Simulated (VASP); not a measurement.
A run of VASP 6.6.1:

File INCAR:

```
SYSTEM = Te2Mo
  PREC = Accurate
  ENCUT = 520
  EDIFF = 1E-7
  ISMEAR = 0
  SIGMA = 0.05
  LREAL = .FALSE.
  LASPH = .TRUE.
  NELM = 100
  ALGO = Normal
  ISIF = 2
  LWAVE = .FALSE.
  LCHARG = .FALSE.
  GGA = PE
  NBANDS = 20
```

File KPOINTS:

```
regular mesh
0
G
  12 12 2
  0 0 0
```

Contents of POSCAR:

```
Te2Mo
1.0
    3.7352899591      0.0000000000      0.0000000000
   -1.8676449796      3.2348559950      0.0000000000
    0.0000000000      0.0000000000     18.4067447651
Te Mo
2 1
Direct
    0.3333333333      0.6666666667      0.8967969900
    0.3333333333      0.6666666667      0.1032030100
    0.0000000000      0.0000000000      0.0000000000
```

Potentials or basis: VASP PAW PBE potentials, release 64 (Te, Mo_sv).

Run with:

```sh
$ cat potpaw_PBE.64/Te/POTCAR potpaw_PBE.64/Mo_sv/POTCAR > POTCAR
$ mpirun -np 1 vasp_std > vasp.out
```

Hardware: 1 thread of Oxide Virtual Turin-like Processor (shared host).

Question: Estimate the wall time of this run.

Answer: Wall time 8.5 min on 1 thread of Oxide Virtual Turin-like Processor, with other jobs on the host, peak memory 0.37 GiB. Counts: scf iterations 23, k points 38.
